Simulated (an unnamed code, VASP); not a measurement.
## Two plane-wave programs on CrGaC4N4

File INCAR:

```
SYSTEM = CrGaC4N4
PREC     = Accurate       ! precision mode
ENCUT    = 800            ! plane-wave cutoff, eV
EDIFF    = 1E-6           ! SCF threshold, eV
ISMEAR   = 0              ! smearing method
SIGMA    = 0.1            ! smearing width, eV
LREAL    = .FALSE.        ! projectors in reciprocal space
LASPH    = .TRUE.         ! aspherical terms in the spheres
NELM     = 300            ! most SCF steps
ALGO     = All            ! electronic algorithm
ISIF     = 2              ! what is computed and relaxed
LWAVE    = .FALSE.        ! write WAVECAR
LCHARG   = .FALSE.        ! write CHGCAR
ISPIN    = 2              ! spin polarisation
MAGMOM   = 3 0 0 0 0 0 0 0 0 0 ! initial moments
LORBIT   = 11             ! projections on sites
LMAXMIX  = 4              ! l up to which the mixer works
GGA      = PE             ! functional
NBANDS   = 46             ! bands
GGA_COMPAT= .FALSE.      
ISEARCH  = 1            
KPAR     = 4
```

Contents of KPOINTS:

```
Automatic mesh
0
G
  4 4 4
  0 0 0
```

Contents of POSCAR:

```
CrGaC4N4
1.0
    5.8843539400      0.0000000000      0.0000000000
    0.0000000000      5.8843539400      0.0000000000
    0.0000000000      0.0000000000      5.8843539400
Cr Ga C N
1 1 4 4
Direct
    0.5000000000      0.5000000000      0.5000000000
    0.0000000000      0.0000000000      0.0000000000
    0.1860282600      0.1860282600      0.1860282600
    0.1860282600      0.8139717400      0.8139717400
    0.8139717400      0.1860282600      0.8139717400
    0.8139717400      0.8139717400      0.1860282600
    0.3008241800      0.3008241800      0.3008241800
    0.3008241800      0.6991758200      0.6991758200
    0.6991758200      0.3008241800      0.6991758200
    0.6991758200      0.6991758200      0.3008241800
```

Input for the unnamed code:

```yaml
crystal:
  lattice:
    - [5.88435394, 0.0, 0.0]
    - [0.0, 5.88435394, 0.0]
    - [0.0, 0.0, 5.88435394]
  atoms:
    - { symbol: Cr, position: [0.5, 0.5, 0.5], spin: 3.0 }
    - { symbol: Ga, position: [0.0, 0.0, 0.0] }
    - { symbol: C, position: [0.18602826, 0.18602826, 0.18602826] }
    - { symbol: C, position: [0.18602826, 0.81397174, 0.81397174] }
    - { symbol: C, position: [0.81397174, 0.18602826, 0.81397174] }
    - { symbol: C, position: [0.81397174, 0.81397174, 0.18602826] }
    - { symbol: "N", position: [0.30082418, 0.30082418, 0.30082418] }
    - { symbol: "N", position: [0.30082418, 0.69917582, 0.69917582] }
    - { symbol: "N", position: [0.69917582, 0.30082418, 0.69917582] }
    - { symbol: "N", position: [0.69917582, 0.69917582, 0.30082418] }
basis:
  ecutwfc: 420
kpoints:
  mp_grid: { grid: [4, 4, 4] }
hamiltonian:
  xc: pbe
scf:
  occupations: { method: gaussian, width: 0.1 }
  lower_state_search: "off"
output:
  forces: true
  stress: true
  eigenvalues: true
  populations: true
magnetization:
  spin_polarized: true
```

Alike in both runs: task single point; functional PBE; k mesh 4 × 4 × 4; occupations gaussian, width 0.1 eV; collinear spin.

|  | VASP | unnamed code |
| --- | --- | --- |
| version | VASP 6.6.1 | unnamed code |
| potentials or method | VASP PAW PBE potentials, release 64 (Cr_pv, Ga_d, C, N) | scalar-relativistic, plane waves, PAW |
| plane-wave cutoff (eV) | 800 | 420 |
| valence electrons in the cell | 61 | 63 |

```tsv
	VASP	unnamed code	unnamed code less VASP
gap on the k mesh at the Fermi level (eV)	1.05	1.04	-0.006
least direct gap on the mesh (eV)	1.11	1.11	-0.006
pressure (GPa)	2.6	2.3	-0.29
rms of the force components (eV/Å)	0.342	0.470	+0.1275
net moment per atom (μB)	0.50	0.50	0.000
size of the moment on the site where the two differ most (μB)	3.69	3.06	-0.631
```

Site moments also hang on the region over which each program counts them. Atom by atom the forces differ by 0.190 eV/Å (rms over components). VASP's potentials hold 61 valence electrons a cell and the unnamed code's 63, so a difference there can come from the potentials and not from the codes.

Noted on VASP's run: the standard files for N, O and F lose accuracy on very short bonds.

Time and hardware:

- unnamed code: 14 s of wall time on 1 thread of an Intel Xeon 6975P-C (Granite Rapids), started by `dft run input.yaml --threads 1 --pin off --max-ram 2560MiB --backend cpu --events-out ev --progress --plain --runs-dir out`.

Each time is that of a single run on a shared host, so it is rough. A time includes anything else that the run computed. The unnamed code was a development build.
